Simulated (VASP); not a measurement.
Write the native input for VASP 6.6.1 that does the following.

```
Task                   : single point
Functional             : PBE
Dispersion             : D3(BJ)
Potentials or basis    : VASP PAW PBE potentials, release 64 (Ta_pv, O)
Cutoff                 : 520 eV
k mesh                 : 18 × 18 × 1
Occupations            : gaussian, width 0.1 eV
Spin                   : no spin polarisation
Dipole correction      : yes
Further INCAR settings : ALGO = Normal; EDIFF = 1e-06; NBANDS = 18; NELMDL = -8
```

The structure of TaO2 lies in POSCAR:

```
TaO2
1.0
    3.0250000000      0.0000000000      0.0000000000
   -1.5125000000      2.6197268464      0.0000000000
    0.0000000000      0.0000000000     32.0000000000
Ta O
1 2
Direct
    0.0000000000      0.0000000000      0.5000000000
    0.3333333333      0.6666666667      0.5398437500
    0.3333333333      0.6666666667      0.4601562500
```

These files were run (other wordings do the same):

INCAR

```
PREC = Accurate
ENCUT = 520
EDIFF = 1E-6
ISMEAR = 0
SIGMA = 0.1
LREAL = F
LASPH = T
NELM = 120
ALGO = Normal
ISIF = 2
LWAVE = F
LCHARG = F
LDIPOL = T
IDIPOL = 3
DIPOL = 0.5 0.5 0.500
GGA = PE
IVDW = 12
NBANDS = 18
GGA_COMPAT = F
NELMDL = -8
```

KPOINTS

```
regular mesh
0
Gamma
  18 18 1
```

Potentials or basis: VASP PAW PBE potentials, release 64 (Ta_pv, O).

The run is started by

```sh
$ cat potpaw_PBE.64/Ta_pv/POTCAR potpaw_PBE.64/O/POTCAR > POTCAR
$ mpirun -np 1 vasp_std > vasp.out
```

It gave:

| Item | Value |
| --- | --- |
| Largest force | 2.285 eV/Å |
| Band gap on the k mesh | zero (an odd number of electrons rules out a gap without spin polarisation) |
| Dispersion energy per atom | -0.134 eV |

Caveat: spin-orbit coupling is left out, which moves the levels of the heavy elements; an odd number of electrons without spin polarisation forces a metal; a magnetic or distorted state may lie lower.

It took 7 min on 1 thread of Intel Xeon 8259CL (shared host), peak memory 0.48 GiB.
